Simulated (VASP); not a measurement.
# B16P15 (a cell with a defect) in VASP: a series of runs

Runs on B16P15 (a cell with a defect). Level: PBE. Tasks: single point.

Everything below comes from runs of VASP 6.6.1. Logs are shortened: lines on timing, memory, paths and dates and some standing lists are left out, and cuts for length are marked.

## Step 1: The cell of the first run

The cell holds a defect, 31 atoms: a = 7.878 Å, b = 7.878 Å, c = 7.878 Å, α = 109.47°, β = 109.47°, γ = 109.47°.

## Step 2: Single point, PBE

File INCAR:

```
SYSTEM = B16P15
PREC = Accurate ; ENCUT = 420
EDIFF = 1E-6 ; ISMEAR = -1
SIGMA = 0.01 ; LREAL = Auto
LASPH = .True. ; NELM = 120
ALGO = Normal ; ISIF = 2
LWAVE = .False. ; LCHARG = .False.
GGA = PE ; NBANDS = 82
NELECT = 122.0 ; GGA_COMPAT = .False.
```

File KPOINTS:

```
Automatic mesh
0
Gamma
  1 1 1
  0 0 0
```

File POSCAR:

```
B16P15
1.0
   -4.5480984000      4.5480984000     -4.5480984000
    4.5480984000      4.5480984000      4.5480984000
    4.5480984000     -4.5480984000     -4.5480984000
B P
16 15
Direct
   -0.0000570174      0.0000774856      0.0001561777
    0.0002576961      0.2504604159      0.7501423249
    0.0002739965      0.5002645549      0.5003365587
   -0.0000670410      0.7503055205      0.2499921257
    0.2503342648      0.0004461217      0.7501344486
    0.2173966526      0.2175517751      0.4674157255
    0.2503042224      0.5002651813      0.2502841181
    0.2500613368      0.7500671117     -0.0000746419
    0.5001135849      0.0003986645      0.5003293096
    0.5000916850      0.2504682949      0.2503163682
    0.5001113197      0.5002854536      0.0329505831
    0.5001167743      0.7830064550      0.7501328963
    0.7501556063      0.0001151633      0.2499772482
    0.7499121865      0.2502096741     -0.0000601280
    0.7828213718      0.5002339061      0.7501259280
    0.7499236012      0.7500665372      0.5001326197
    0.0001339542      0.0002821963      0.7501467598
    0.0009378319      0.2536620292      0.5035410159
    0.0001124045      0.5002706643      0.2501460373
   -0.0007103531      0.7528212181      0.0027174812
    0.2535172041      0.0010895660      0.5035138979
    0.2534658590      0.2536414561      0.2509465466
    0.2475244781      0.5002658536     -0.0032531145
    0.2475388633      0.7468919261      0.7501253542
    0.5001042255      0.0002700759      0.2501320147
    0.5001283300      0.2477149036     -0.0032181058
    0.5001017602      0.7468537547      0.4975566601
    0.7526865965     -0.0005611057      0.0026970135
    0.7467149134      0.2476791360      0.7501266040
    0.7467255184      0.5002502506      0.4975743012
    0.7526737511      0.7528448169      0.2493600463
```

Potentials or basis: VASP PAW PBE potentials, release 64 (B, P).

On the command line:

```
cat potpaw_PBE.64/B/POTCAR potpaw_PBE.64/P/POTCAR > POTCAR
mpirun -np 1 vasp_gam > vasp.out
```

OUTCAR:

```text
SYSTEM = B16P15
   PREC = Accurate
   ENCUT = 420
   EDIFF = 1E-6
   ISMEAR = -1
   LREAL = Auto
   LASPH = .True.
   NELM = 120
   ISIF = 2
   GGA = PE
   NELECT = 122.0

 ion  position               nearest neighbor table
   1  1.000  0.000  0.000-  28 1.95  20 1.95  17 1.97  22 1.99
   2  0.000  0.250  0.750-  23 1.95  18 1.95  17 1.97  29 1.99
   3  0.000  0.500  0.500-  18 1.95  24 1.95  19 1.97  30 1.99
   4  1.000  0.750  0.250-  31 1.95  20 1.95  19 1.97  21 1.99
   5  0.250  0.000  0.750-  21 1.95  26 1.95  17 1.97  24 1.99
   6  0.217  0.218  0.467-  22 1.91  21 1.91  18 1.91
   7  0.250  0.500  0.250-  27 1.95  22 1.95  19 1.97  23 1.99
   8  0.250  0.750  1.000-  23 1.95  24 1.95  25 1.97  20 1.99
   9  0.500  0.000  0.500-  21 1.95  29 1.95  25 1.97  27 1.99
  10  0.500  0.250  0.250-  30 1.95  22 1.95  25 1.97  26 1.99
  11  0.500  0.500  0.033-  31 1.91  23 1.91  26 1.91
  12  0.500  0.783  0.750-  27 1.91  28 1.91  24 1.91
  13  0.750  0.000  0.250-  28 1.95  31 1.95  25 1.97  18 1.99
  14  0.750  0.250  1.000-  26 1.95  29 1.95  19 1.97  28 1.99
  15  0.783  0.500  0.750-  29 1.91  30 1.91  20 1.91
  16  0.750  0.750  0.500-  27 1.95  30 1.95  17 1.97  31 1.99
  17  0.000  0.000  0.750-   2 1.97   1 1.97  16 1.97   5 1.97
  18  0.001  0.254  0.504-   6 1.91   3 1.95   2 1.95  13 1.99
  19  0.000  0.500  0.250-   3 1.97   4 1.97   7 1.97  14 1.97
  20  0.999  0.753  0.003-  15 1.91   1 1.95   4 1.95   8 1.99
  21  0.254  0.001  0.504-   6 1.91   9 1.95   5 1.95   4 1.99
[... 8 lines left out ...]
  30  0.747  0.500  0.498-  15 1.91  10 1.95  16 1.95   3 1.99
  31  0.753  0.753  0.249-  11 1.91   4 1.95  13 1.95  16 1.99

  LATTYP: Found a body centered cubic cell.
 ALAT       =     9.0961968000

  Lattice vectors:

 A1 = (  -4.5480984000,   4.5480984000,  -4.5480984000)
 A2 = (   4.5480984000,   4.5480984000,   4.5480984000)
 A3 = (   4.5480984000,  -4.5480984000,  -4.5480984000)

Analysis of symmetry for initial positions (statically):
=====================================================================
 Subroutine PRICEL returns:
 Original cell was already a primitive cell.

 Routine SETGRP: Setting up the symmetry group for a
 body centered cubic supercell.

 Subroutine GETGRP returns: Found  1 space group operations
 (whereof  1 operations were pure point group operations)
 out of a pool of 48 trial point group operations.

The static configuration has the point symmetry C_1 .

Analysis of symmetry for dynamics (positions and initial velocities):
=====================================================================
 Subroutine PRICEL returns:
 Original cell was already a primitive cell.

 Routine SETGRP: Setting up the symmetry group for a
 body centered cubic supercell.

 Subroutine GETGRP returns: Found  1 space group operations
 (whereof  1 operations were pure point group operations)
 out of a pool of 48 trial point group operations.

The dynamic configuration has the point symmetry C_1 .

 Subroutine INISYM returns: Found  1 space group operations
 (whereof  1 operations are pure point group operations),
 and found     1 'primitive' translations

----------------------------------------------------------------------------------------

                                     Primitive cell

  volume of cell :     376.3133

  direct lattice vectors                    reciprocal lattice vectors
    -4.548098400  4.548098400 -4.548098400     0.000000000  0.109936056 -0.109936056
     4.548098400  4.548098400  4.548098400     0.109936056  0.109936056  0.000000000
     4.548098400 -4.548098400 -4.548098400     0.109936056  0.000000000 -0.109936056

  length of vectors
     7.877537507  7.877537507  7.877537507     0.155473061  0.155473061  0.155473061

  position of ions in fractional coordinates (direct lattice)
     0.999942983  0.000077486  0.000156178
     0.000257696  0.250460416  0.750142325
     0.000273996  0.500264555  0.500336559
     0.999932959  0.750305520  0.249992126
     0.250334265  0.000446122  0.750134449
     0.217396653  0.217551775  0.467415725
[... 23 lines left out ...]
     0.746725518  0.500250251  0.497574301
     0.752673751  0.752844817  0.249360046

  ion indices of the primitive-cell ions
   primitive index   ion index
                 1           1
                 2           2
                 3           3
                 4           4
                 5           5
                 6           6
[... 23 lines left out ...]
                30          30
                31          31

----------------------------------------------------------------------------------------

 KPOINTS: Automatic mesh

Automatic generation of k-mesh.
 Grid dimensions read from file:
 generate k-points for:    1    1    1

 Generating k-lattice:

  Cartesian coordinates                     Fractional coordinates (reciprocal lattice)
     0.000000000  0.109936056 -0.109936056     1.000000000  0.000000000  0.000000000
     0.109936056  0.109936056  0.000000000     0.000000000  1.000000000  0.000000000
     0.109936056  0.000000000 -0.109936056     0.000000000  0.000000000  1.000000000

  Length of vectors
     0.155473061  0.155473061  0.155473061

  Shift w.r.t. Gamma in fractional coordinates (k-lattice)
     0.000000000  0.000000000  0.000000000

 Subroutine IBZKPT returns following result:
 ===========================================

 Found      1 irreducible k-points:

 Following reciprocal coordinates:
            Coordinates               Weight
  0.000000  0.000000  0.000000      1.000000
   k-points           NKPTS =      1   k-points in BZ     NKDIM =      1   number of bands    NBANDS=     82
   number of dos      NEDOS =    301   number of ions     NIONS =     31
   total plane-waves  NPLWV = 157464
   dimension x,y,z NGX =    54 NGY =   54 NGZ =   54
   dimension x,y,z NGXF=   108 NGYF=  108 NGZF=  108
   ions per type =              16  15
   NGX,Y,Z   is equivalent  to a cutoff of  11.40, 11.40, 11.40 a.u.
   NGXF,Y,Z  is equivalent  to a cutoff of  22.79, 22.79, 22.79 a.u.
 SYSTEM =  B16P15
   PREC   = accura    normal or accurate (medium, high low for compatibility)
   ISTART =      0    job   : 0-new  1-cont  2-samecut
   ICHARG =      2    charge: 1-file 2-atom 10-const
   ISPIN  =      1    spin polarized calculation?
   LNONCOLLINEAR =      F non collinear calculations
   LSORBIT =      F    spin-orbit coupling
   LASPH  =      T    aspherical Exc in radial PAW
   ENCUT  =  420.0 eV  30.87 Ry    5.56 a.u.  13.16 13.16 13.16*2*pi/ulx,y,z
   NELM   =    120;   NELMIN=  2; NELMDL= -5     # of ELM steps
   EDIFF  = 0.1E-05   stopping-criterion for ELM
   LREAL  =      T    real-space projection
   EDIFFG = 0.1E-04   stopping-criterion for IOM
   NSW    =      0    number of steps for IOM
[... 5 lines left out ...]
   TEBEG  =    0.0;   TEEND  =   0.0 temperature during run
   PSTRESS=    0.0 pullay stress
   NELECT =     122.0000    total number of electrons
   NUPDOWN=      -1.0000    fix difference up-down
   EMIN   =  10.00;   EMAX   =-10.00  energy-range for DOS
   EFERMI =   0.00;   METHOD = LEGACY
   ISMEAR =    -1;   SIGMA  =   0.01  broadening in eV -4-tet -1-fermi 0-gaus
   EFERMI_NEDOS =   21; number of points for ismear=-14 and -15
   IALGO  =     38    algorithm
   IMIX   =      4    mixing-type and parameters
     AMIX     =   0.40;   BMIX     =  1.00
     AMIX_MAG =   1.60;   BMIX_MAG =  1.00
  volume/ion in A,a.u.               =      12.14        81.92
  Fermi-wavevector in a.u.,A,eV,Ry     =   1.124635  2.125252 17.208701  1.264804
  Thomas-Fermi vector in A             =   2.261308
   LORBIT       =      0    0 simple, 1 ext, 2 COOP (PROOUT), +10 PAW based schemes
   GGA     = PE    functional components
   LHFCALC =     F    Hartree Fock is set to
   AEXX    =    0.0000 exact exchange contribution
   IVDW    =     0    specifies the selected vdW correction
   LEPSILON=     F    determine dielectric tensor
   LRPA    =     F    only Hartree local field effects (RPA)
 non-spin polarized calculation
  energy-cutoff  :      420.00
  volume of cell :      376.31
 maximum number of plane-waves:      3698
 NGX is ok and might be reduce to    54
   NGX = 27   NGY = 27   NGZ = 27

 number of electron     121.9999996 magnetization

 Free energy of the ion-electron system (eV)
  ---------------------------------------------------
  ext. energy  EPLUGINS =         0.00000000
  ---------------------------------------------------
  free energy    TOTEN  =      -201.19298820 eV

  energy without entropy =     -201.19298820  energy(sigma->0) =     -201.19298820

 E-fermi :   6.4921     XC(G=0): -10.6078

 val. band max:        6.2027431637   @ k =   0.0000   0.0000   0.0000
 cond. band min:       8.3857454017   @ k =   0.0000   0.0000   0.0000
 fundamental gap:      2.1830022380
 Fermi energy:         6.4920778417

 k-point     1 :       0.0000    0.0000    0.0000
  band No.  band energies     occupation
      1      -8.4867      2.00000
      2      -5.8949      2.00000
      3      -5.8947      2.00000
      4      -5.8945      2.00000
      5      -5.8339      2.00000
      6      -5.8338      2.00000
[... 65 lines left out ...]
     72      10.3879      0.00000
     73      10.3879      0.00000
 [bands above 73 left out]

------------------------ aborting loop because EDIFF is reached ----------------------------------------

  FORCE on cell =-STRESS in cart. coord.  units (eV):
  Direction    XX          YY          ZZ          XY          YZ          ZX
  --------------------------------------------------------------------------------------
  -------------------------------------------------------------------------------------
  Total       -8.3459125     -8.3477659     -8.3450529     -0.0007810      0.0022326      0.0025192
  in kB      -35.5332442    -35.5411351    -35.5295843     -0.0033251      0.0095055      0.0107257
  external PRESSURE =     -35.5346546 kB  Pullay stress =       0.0000000 kB

 VOLUME and BASIS-vectors are now :
 -----------------------------------------------------------------------------
  energy-cutoff  :      420.00
  volume of cell :      376.31
      direct lattice vectors                 reciprocal lattice vectors
    -4.548098400  4.548098400 -4.548098400     0.000000000  0.109936056 -0.109936056
     4.548098400  4.548098400  4.548098400     0.109936056  0.109936056  0.000000000
     4.548098400 -4.548098400 -4.548098400     0.109936056  0.000000000 -0.109936056

 POSITION                                       TOTAL-FORCE (eV/Angst)
 -----------------------------------------------------------------------------------
     -4.54678      4.54748     -4.54820         0.008935     -0.004058     -0.008133
      4.54967     -2.27143     -2.27377         0.007008      0.005986      0.007513
      4.54959      0.00092     -0.00157         0.007916     -0.007770     -0.004863
      0.00166      6.82327     -2.27232         0.006870      0.008782      0.004169
      2.27517     -2.27111     -4.54820        -0.006748      0.004479     -0.007534
      2.12656     -0.14766     -2.12515        -0.012788     -0.015522      0.013263
[... 23 lines left out ...]
      1.14202      3.40835     -3.38401         0.001727     -0.000369     -0.000778
      1.13489      5.71313     -1.13334        -0.001282      0.000413      0.001639
 -----------------------------------------------------------------------------------
    total drift:                                0.005652      0.001453     -0.001587

  FREE ENERGIE OF THE ION-ELECTRON SYSTEM (eV)
  ---------------------------------------------------
  free  energy   TOTEN  =      -201.1929882006 eV

  energy  without entropy=     -201.1929882006  energy(sigma->0) =     -201.19298820
```

Run time: 2 min. Hardware: 1 thread of Intel Xeon 8259CL, shared host; peak memory 0.36 GiB.

Results:

* Free energy: -201.1930 eV
* Largest force: 0.024 eV/Å

Forces in eV/Å, atoms in the order of the input:
```
B    0.009 -0.004 -0.008
B    0.007  0.006  0.008
B    0.008 -0.008 -0.005
B    0.007  0.009  0.004
B   -0.007  0.004 -0.008
B   -0.013 -0.016  0.013
B   -0.007  0.006 -0.005
B   -0.004 -0.007  0.007
B    0.005 -0.007 -0.007
B    0.003  0.009  0.008
B    0.011 -0.013 -0.012
B    0.013  0.012  0.014
B   -0.004  0.007 -0.008
B   -0.006 -0.006  0.005
B   -0.011  0.015 -0.015
B   -0.008 -0.004  0.008
P    0.000 -0.001 -0.001
P   -0.004  0.001 -0.001
P    0.000  0.000  0.000
P   -0.004 -0.002  0.003
P    0.003 -0.001  0.003
P    0.000  0.001 -0.001
P   -0.001  0.001 -0.002
P   -0.001  0.001 -0.002
P    0.000  0.000 -0.001
P    0.001  0.000  0.001
P    0.003  0.000 -0.002
P    0.000 -0.002  0.002
P    0.002  0.000  0.000
P    0.002  0.000 -0.001
P   -0.001  0.000  0.002
```

Levels at points of the mesh, in eV from the Fermi level:
| k point | band 59 | band 60 | band 61 | band 62 | band 63 | band 64 |
| --- | --- | --- | --- | --- | --- | --- |
| (0.00, 0.00, 0.00) | -0.29 | -0.29 | -0.29 | 1.89 | 1.89 | 1.89 |

Caveat: the k points lie up to 0.98 Å⁻¹ apart; the cell carries a net charge on a neutralising background, which shifts energy and pressure; the cell is charged against a uniform background, so pressure and absolute levels hang on convention.

[end of part 1 of 2]
